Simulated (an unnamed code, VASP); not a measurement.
## Sc2GaBiO2: VASP beside the unnamed code

```
Sc Ga Bi O
1.0
     3.81385    0.00000    0.00000
     0.00000    3.81385    0.00000
     0.00000    0.00000   14.36167
Sc Ga Bi O
4 2 2 4
Direct
  0.00000 0.00000 0.32995
  0.00000 0.00000 0.82995
  0.50000 0.50000 0.45730
  0.50000 0.50000 0.95730
  0.50000 0.50000 0.19377
  0.50000 0.50000 0.69377
  0.00000 0.00000 0.10713
  0.00000 0.00000 0.60713
  0.50000 0.00000 0.39551
  0.50000 0.00000 0.89551
  0.00000 0.50000 0.39551
  0.00000 0.50000 0.89551
```

Alike in both runs: task single point; functional PBE; k mesh 6 × 6 × 2; occupations gaussian, width 0.2 eV; no spin polarisation.

|  | VASP | unnamed code |
| --- | --- | --- |
| version | VASP 6.6.1 | unnamed code |
| potentials or method | VASP PAW PBE potentials, release 64 (Sc_sv, Ga_d, Bi_d, O) | scalar-relativistic, plane waves, PAW |
| plane-wave cutoff (eV) | 520 | 420 |
| valence electrons in the cell | 124 | 124 |

VASP gave:

- gap on the k mesh at the Fermi level (eV): none
- pressure (GPa): 0.5
- traceless stress, the component that is largest in VASP (GPa): 0.33
- rms of the force components (eV/Å): 0.036

Task: What did the unnamed code give for the same quantities?

Result: gap on the k mesh at the Fermi level (eV): none; pressure (GPa): 0.0; traceless stress, the component that is largest in VASP (GPa): 0.52; rms of the force components (eV/Å): 0.016.

Atom by atom the forces differ by 0.034 eV/Å (rms over components). A gap of «none» marks a metal or a gap that the smearing closes.

Neither program's run includes spin-orbit coupling.

How long it took:

|  | VASP | unnamed code |
| --- | --- | --- |
| wall time | not given | 59 s |
| run on | 1 core | 1 thread |
| processor | Intel Xeon Platinum 8488C (Sapphire Rapids) | Intel Xeon at 2.5 GHz (Skylake/Cascade Lake) |
| launch command | `mpirun -np 1 vasp_std > vasp.out` | `dft run input.yaml --threads 1 --pin off --max-ram 2560MiB --backend cpu --events-out ev --progress --plain --runs-dir out` |

Each time is that of a single run on a shared host, so it is rough. A run may also have computed things that aren't shown. The unnamed code was a development build.
